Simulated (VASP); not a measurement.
Runs of VASP 6.6.1 on GdMn. The structure is that of space group Pm-3m (No. 221), or close to it. The cells are those of the table. 

```tsv
level	U	cell	k mesh	gap on the mesh (eV)	pressure (GPa)	moment (μB)
PBEsol	-	a = 3.448 Å, 2 atoms	10 × 10 × 10	none	0.1	4.15
PBEsol	-	a = 3.424 Å, 2 atoms	10 × 10 × 10	none	(c)	4.34
PBEsol+U	Mn d U = 5.0 eV	a = 3.448 Å, 2 atoms	10 × 10 × 10	none	13.9	(b)
PBEsol	-	a = 3.448 Å, 2 atoms	10 × 10 × 10, shifted	none	(a)	4.15
PBEsol	-	a = 3.401 Å, 2 atoms	10 × 10 × 10	none	1.4	4.48
PBEsol	-	a = 3.470 Å, 2 atoms	10 × 10 × 10	none	-0.9	4.10
PBEsol	-	a = 3.551, b = 3.448, c = 3.448 Å, 2 atoms	10 × 10 × 10	none	-1.3	4.07
PBEsol+U	Mn d U = 1.0 eV	a = 3.448 Å, 2 atoms	10 × 10 × 10	none	4.2	3.69
```

Alike in all rows: task single point; potentials or basis VASP PAW PBE potentials, release 64 (Gd, Mn_pv); spin collinear, ferrimagnetic start; cutoff (eV) 520; smearing gaussian 0.05 eV.

Problem. Estimate the missing entries.

Solution. (a) -0.1; (b) 2.90; (c) 0.6.

Caveats: the PAW data sets were made with another functional, which shifts forces and pressure a little; spin-orbit coupling is left out, which moves the levels of the heavy elements; without U or exact exchange the f levels are misplaced, which can close gaps and shift moments and volumes (some runs).

A k mesh can miss the band edges, and the runs leave out spin-orbit coupling on Gd.

A gap of «none» marks levels without a gap at the run's occupations.

Wall time of the runs with 2 atoms in the input: PBEsol+U single point (2 runs), 3 to 3.3 min each; PBEsol single point (6 runs), 2.1 to 24 min each. They ran on one MPI rank of various AMD EPYC and Intel Xeon processors. Launch command: `mpirun -np 1 vasp_std > vasp.out`. The times give a sense of scale, and aren't a controlled comparison. The hosts were shared, so the times are rough.
